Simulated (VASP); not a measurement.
# Mo6CO in VASP: notebook

Runs on Mo6CO. Level: PBE. Tasks: single point.

All numbers are computed with VASP 6.6.1; they aren't measurements. Logs are shortened: lines on timing, memory, paths and dates and some standing lists are left out, and cuts for length are marked.

**1. The cell of the first run**

The cell holds a slab with vacuum, 8 atoms: a = 4.470 Å, b = 4.470 Å, c = 22.259 Å, α = 90.00°, β = 90.00°, γ = 120.00°.

**2. Single point, PBE**

Input file INCAR:

```
PREC = Accurate ; ENCUT = 520
EDIFF = 1E-7 ; ISMEAR = 0
SIGMA = 0.1 ; LREAL = False
LASPH = True ; NELM = 100
ALGO = Normal ; ISIF = 2
LWAVE = False ; LCHARG = False
LDIPOL = True ; IDIPOL = 3
DIPOL = 0.5 0.5 0.319 ; GGA = PE
NBANDS = 57
```

Input file KPOINTS:

```
regular mesh
0
Gamma
  6 6 1
```

Input file POSCAR:

```
Mo6CO
1.0
    4.4695355114      0.0000000000      0.0000000000
   -2.2347677557      3.8707312960      0.0000000000
    0.0000000000      0.0000000000     22.2594351375
Mo C O
6 1 1
Direct
    0.6666666667      0.3333333333      0.1796990793
    0.3333333333      0.6666666667      0.2206857490
    0.0000000000      0.0000000000      0.2616724188
    0.6666666667      0.3333333333      0.2990140341
    0.3333333333      0.6666666667      0.3355214634
    0.0000000000      0.0000000000      0.3710532224
    0.1666666667      0.3333333333      0.4438313496
    0.3165091527      0.6330183053      0.4438313496
```

Potentials or basis: VASP PAW PBE potentials, release 64 (Mo_sv, C, O).

Run with:

```
cat potpaw_PBE.64/Mo_sv/POTCAR potpaw_PBE.64/C/POTCAR potpaw_PBE.64/O/POTCAR > POTCAR
mpirun -np 1 vasp_std > vasp.out
```

OUTCAR:

```text
PREC = Accurate
   ENCUT = 520
   EDIFF = 1E-7
   ISMEAR = 0
   LREAL = False
   LASPH = True
   NELM = 100
   ISIF = 2
   GGA = PE

 ion  position               nearest neighbor table
   1  0.667  0.333  0.180-   4 2.66   2 2.74   2 2.74   2 2.74   3 3.16   3 3.16   3 3.16
   2  0.333  0.667  0.221-   5 2.56   1 2.74   1 2.74   1 2.74   3 2.74   3 2.74   3 2.74   4 3.11
                             4 3.11   4 3.11
   3  0.000  0.000  0.262-   6 2.43   4 2.71   4 2.71   4 2.71   2 2.74   2 2.74   2 2.74   5 3.06
                             5 3.06   5 3.06   1 3.16   1 3.16   1 3.16
   4  0.667  0.333  0.299-   1 2.66   5 2.71   5 2.71   5 2.71   3 2.71   3 2.71   3 2.71   6 3.04
                             6 3.04   6 3.04   2 3.11   2 3.11   2 3.11
   5  0.333  0.667  0.336-   8 2.41   2 2.56   6 2.70   6 2.70   6 2.70   4 2.71   4 2.71   4 2.71
                             7 2.73   3 3.06   3 3.06   3 3.06
   6  0.000  0.000  0.371-   7 2.07   3 2.43   5 2.70   5 2.70   5 2.70   4 3.04   4 3.04   4 3.04

   7  0.167  0.333  0.444-   8 1.16   6 2.07   5 2.73
   8  0.317  0.633  0.444-   7 1.16   5 2.41

  LATTYP: Found a hexagonal cell.
 ALAT       =     4.4695355114
 C/A-ratio  =     4.9802569150

  Lattice vectors:

 A1 = (   4.4695355114,   0.0000000000,   0.0000000000)
 A2 = (  -2.2347677557,   3.8707312960,   0.0000000000)
 A3 = (   0.0000000000,   0.0000000000,  22.2594351375)

Analysis of symmetry for initial positions (statically):
=====================================================================
 Subroutine PRICEL returns:
 Original cell was already a primitive cell.

 Routine SETGRP: Setting up the symmetry group for a
 hexagonal supercell.

 Subroutine GETGRP returns: Found  2 space group operations
 (whereof  2 operations were pure point group operations)
 out of a pool of 24 trial point group operations.

The static configuration has the point symmetry C_1h.

Analysis of symmetry for dynamics (positions and initial velocities):
=====================================================================
 Subroutine PRICEL returns:
 Original cell was already a primitive cell.

 Routine SETGRP: Setting up the symmetry group for a
 hexagonal supercell.

 Subroutine GETGRP returns: Found  2 space group operations
 (whereof  2 operations were pure point group operations)
 out of a pool of 24 trial point group operations.

The dynamic configuration has the point symmetry C_1h.

 Subroutine INISYM returns: Found  2 space group operations
 (whereof  2 operations are pure point group operations),
 and found     1 'primitive' translations

----------------------------------------------------------------------------------------

                                     Primitive cell

  volume of cell :     385.0965

  direct lattice vectors                    reciprocal lattice vectors
     4.469535511  0.000000000  0.000000000     0.223736896  0.129174557  0.000000000
    -2.234767756  3.870731296  0.000000000     0.000000000  0.258349114  0.000000000
     0.000000000  0.000000000 22.259435137     0.000000000  0.000000000  0.044924770

  length of vectors
     4.469535511  4.469535511 22.259435137     0.258349114  0.258349114  0.044924770

  position of ions in fractional coordinates (direct lattice)
     0.666666667  0.333333333  0.179699079
     0.333333333  0.666666667  0.220685749
     0.000000000  0.000000000  0.261672419
     0.666666667  0.333333333  0.299014034
     0.333333333  0.666666667  0.335521463
     0.000000000  0.000000000  0.371053222
     0.166666667  0.333333333  0.443831350
     0.316509153  0.633018305  0.443831350

  ion indices of the primitive-cell ions
   primitive index   ion index
                 1           1
                 2           2
                 3           3
                 4           4
                 5           5
                 6           6
                 7           7
                 8           8

----------------------------------------------------------------------------------------

 KPOINTS: regular mesh

Automatic generation of k-mesh.
 Grid dimensions read from file:
 generate k-points for:    6    6    1

 Generating k-lattice:

  Cartesian coordinates                     Fractional coordinates (reciprocal lattice)
     0.037289483  0.021529093  0.000000000     0.166666667  0.000000000  0.000000000
     0.000000000  0.043058186  0.000000000     0.000000000  0.166666667  0.000000000
     0.000000000  0.000000000  0.044924770     0.000000000  0.000000000  1.000000000

  Length of vectors
     0.043058186  0.043058186  0.044924770

  Shift w.r.t. Gamma in fractional coordinates (k-lattice)
     0.000000000  0.000000000  0.000000000

 Subroutine IBZKPT returns following result:
 ===========================================

 Found     13 irreducible k-points:

 Following reciprocal coordinates:
            Coordinates               Weight
  0.000000  0.000000  0.000000      1.000000
  0.166667 -0.000000  0.000000      4.000000
  0.000000  0.166667  0.000000      2.000000
  0.333333  0.000000  0.000000      4.000000
  0.000000  0.333333  0.000000      2.000000
  0.500000  0.000000  0.000000      2.000000
  0.000000  0.500000  0.000000      1.000000
  0.166667  0.166667  0.000000      4.000000
 -0.333333  0.166667  0.000000      2.000000
  0.333333  0.166667  0.000000      4.000000
 -0.166667  0.500000  0.000000      4.000000
  0.500000  0.333333  0.000000      4.000000
  0.333333  0.333333  0.000000      2.000000
   k-points           NKPTS =     13   k-points in BZ     NKDIM =     13   number of bands    NBANDS=     57
   number of dos      NEDOS =    301   number of ions     NIONS =      8
   total plane-waves  NPLWV = 217728
   dimension x,y,z NGX =    36 NGY =   36 NGZ =  168
   dimension x,y,z NGXF=    72 NGYF=   72 NGZF=  336
   ions per type =               6   1   1
   NGX,Y,Z   is equivalent  to a cutoff of  13.39, 13.39, 12.55 a.u.
   NGXF,Y,Z  is equivalent  to a cutoff of  26.78, 26.78, 25.09 a.u.
 SYSTEM =  unknown system
   PREC   = accura    normal or accurate (medium, high low for compatibility)
   ISTART =      0    job   : 0-new  1-cont  2-samecut
   ICHARG =      2    charge: 1-file 2-atom 10-const
   ISPIN  =      1    spin polarized calculation?
   LNONCOLLINEAR =      F non collinear calculations
   LSORBIT =      F    spin-orbit coupling
   LASPH  =      T    aspherical Exc in radial PAW
   ENCUT  =  520.0 eV  38.22 Ry    6.18 a.u.   8.31  8.31 41.39*2*pi/ulx,y,z
   NELM   =    100;   NELMIN=  2; NELMDL= -5     # of ELM steps
   EDIFF  = 0.1E-06   stopping-criterion for ELM
   LREAL  =      F    real-space projection
   EDIFFG = 0.1E-05   stopping-criterion for IOM
   NSW    =      0    number of steps for IOM
   IBRION =     -1    ionic relax: 0-MD 1-quasi-New 2-CG
   NFREE  =      0    steps in history (QN), initial steepest desc. (CG)
   ISIF   =      2    stress and relaxation
   ISYM   =      2    0-nonsym 1-usesym 2-fastsym
   POTIM  = 0.5000    time-step for ionic-motion
   TEBEG  =    0.0;   TEEND  =   0.0 temperature during run
   PSTRESS=    0.0 pullay stress
   NELECT =      94.0000    total number of electrons
   NUPDOWN=      -1.0000    fix difference up-down
   EMIN   =  10.00;   EMAX   =-10.00  energy-range for DOS
   EFERMI =   0.00;   METHOD = LEGACY
   ISMEAR =     0;   SIGMA  =   0.10  broadening in eV -4-tet -1-fermi 0-gaus
   EFERMI_NEDOS =   21; number of points for ismear=-14 and -15
   IALGO  =     38    algorithm
   IMIX   =      4    mixing-type and parameters
     AMIX     =   0.40;   BMIX     =  1.00
     AMIX_MAG =   1.60;   BMIX_MAG =  1.00
  volume/ion in A,a.u.               =      48.14       324.84
  Fermi-wavevector in a.u.,A,eV,Ry     =   1.023122  1.933421 14.242299  1.046779
  Thomas-Fermi vector in A             =   2.156839
   LORBIT       =      0    0 simple, 1 ext, 2 COOP (PROOUT), +10 PAW based schemes
   GGA     = PE    functional components
   LHFCALC =     F    Hartree Fock is set to
   AEXX    =    0.0000 exact exchange contribution
   IVDW    =     0    specifies the selected vdW correction
   LEPSILON=     F    determine dielectric tensor
   LRPA    =     F    only Hartree local field effects (RPA)
 non-spin polarized calculation
 Gauss-broadening in eV      SIGMA  =   0.10
  energy-cutoff  :      520.00
  volume of cell :      385.10
 maximum number of plane-waves:     10413
 NGX is ok and might be reduce to    36

 dipolmoment           0.000000      0.000000     -0.007061 electrons x Angstroem

 number of electron      94.0000006 magnetization

 dipolmoment           0.000000      0.000000      0.076955 electrons x Angstroem

 Free energy of the ion-electron system (eV)
  ---------------------------------------------------
  ext. energy  EPLUGINS =         0.00000000
  ---------------------------------------------------
  free energy    TOTEN  =       -73.73043711 eV

  energy without entropy =      -73.67861762  energy(sigma->0) =      -73.70452736

 E-fermi :   0.5285     XC(G=0):  -4.7173

 val. band max:        0.5219292242   @ k =   0.0000   0.3333   0.0000
 cond. band min:       0.5515892335   @ k =   0.3333   0.1667   0.0000
 fundamental gap:      0.0296600093
 Fermi energy:         0.5285371120

 k-point     1 :       0.0000    0.0000    0.0000
  band No.  band energies     occupation
      1     -60.6226      2.00000
      2     -60.4036      2.00000
      3     -60.3461      2.00000
      4     -60.2809      2.00000
      5     -60.1355      2.00000
      6     -60.0121      2.00000
[... 49 lines left out ...]
     56       2.6069      0.00000
     57       2.9587      0.00000

 k-point     2 :       0.1667   -0.0000    0.0000
  band No.  band energies     occupation
      1     -60.6015      2.00000
      2     -60.4044      2.00000
      3     -60.3547      2.00000
      4     -60.2790      2.00000
      5     -60.1448      2.00000
      6     -60.0174      2.00000
[... 49 lines left out ...]
     56       2.7007      0.00000
     57       2.7599      0.00000

 k-point     3 :       0.0000    0.1667    0.0000
  band No.  band energies     occupation
      1     -60.6015      2.00000
      2     -60.4044      2.00000
      3     -60.3547      2.00000
      4     -60.2790      2.00000
      5     -60.1448      2.00000
      6     -60.0174      2.00000
[... 534 lines left out ...]
      1     -60.5015      2.00000
      2     -60.4360      2.00000
      3     -60.3951      2.00000
      4     -60.2559      2.00000
      5     -60.1833      2.00000
      6     -60.0335      2.00000
[... 49 lines left out ...]
     56       2.2785      0.00000
     57       2.4058      0.00000

 k-point    13 :       0.3333    0.3333    0.0000
  band No.  band energies     occupation
      1     -60.4608      2.00000
      2     -60.4430      2.00000
      3     -60.4249      2.00000
      4     -60.2468      2.00000
      5     -60.1940      2.00000
      6     -60.0362      2.00000
[... 49 lines left out ...]
     56       2.0691      0.00000
     57       2.3917      0.00000

------------------------ aborting loop because EDIFF is reached ----------------------------------------

 vacuum level on the upper side and lower side of the slab       (xc-potential included)         0.356        -0.446

  FORCE on cell =-STRESS in cart. coord.  units (eV):
  Direction    XX          YY          ZZ          XY          YZ          ZX
  --------------------------------------------------------------------------------------
  -------------------------------------------------------------------------------------
  Total       -4.0450057      3.5651311      1.0638653      0.0000000      2.4475125      0.0000000
  in kB      -16.8290718     14.8325741      4.4261657      0.0000000     10.1827704      0.0000000
  external PRESSURE =       0.8098894 kB  Pullay stress =       0.0000000 kB

 VOLUME and BASIS-vectors are now :
 -----------------------------------------------------------------------------
  energy-cutoff  :      520.00
  volume of cell :      385.10
      direct lattice vectors                 reciprocal lattice vectors
     4.469535511  0.000000000  0.000000000     0.223736896  0.129174557  0.000000000
    -2.234767756  3.870731296  0.000000000     0.000000000  0.258349114  0.000000000
     0.000000000  0.000000000 22.259435137     0.000000000  0.000000000  0.044924770

 POSITION                                       TOTAL-FORCE (eV/Angst)
 -----------------------------------------------------------------------------------
      2.23477      1.29024      4.00000         0.000000     -0.018397      1.737392
     -0.00000      2.58049      4.91234         0.000000     -0.047280     -0.542462
      0.00000      0.00000      5.82468         0.000000      0.232556     -2.308734
      2.23477      1.29024      6.65588         0.000000      0.070482     -0.623946
     -0.00000      2.58049      7.46852         0.000000     -0.198433      0.428419
      0.00000      0.00000      8.25944         0.000000     -1.727274      1.038520
      0.00000      1.29024      9.87944         0.000000     -2.880323     -1.402331
      0.00000      2.45024      9.87944        -0.000000      4.568670      1.673142
 -----------------------------------------------------------------------------------
    total drift:                                0.000008      0.000277      0.000697

  FREE ENERGIE OF THE ION-ELECTRON SYSTEM (eV)
  ---------------------------------------------------
  free  energy   TOTEN  =       -73.7304371059 eV

  energy  without entropy=      -73.6786176197  energy(sigma->0) =      -73.70452736

 vacuum level on the upper side and lower side of the slab         4.827         3.990
```

It took 6.3 min on 1 thread of Intel Xeon 6975P-C (Granite Rapids), shared host; peak memory 0.64 GiB.

What came out:

```yaml
Free_energy: -73.7304 eV
Largest_force: 4.865 eV/Å
Band_gap_on_the_k_mesh: zero (bands 47 and 48 overlap by 0.01 eV)
```

Forces in eV/Å, atoms in the order of the input:
```
Mo   0.000 -0.018  1.737
Mo   0.000 -0.047 -0.542
Mo   0.000  0.233 -2.309
Mo   0.000  0.070 -0.624
Mo   0.000 -0.198  0.428
Mo   0.000 -1.727  1.039
C    0.000 -2.880 -1.402
O    0.000  4.569  1.673
```

[end of part 1 of 2]

The gap in the log of VASP goes by the Fermi energy; the results here count the filled bands.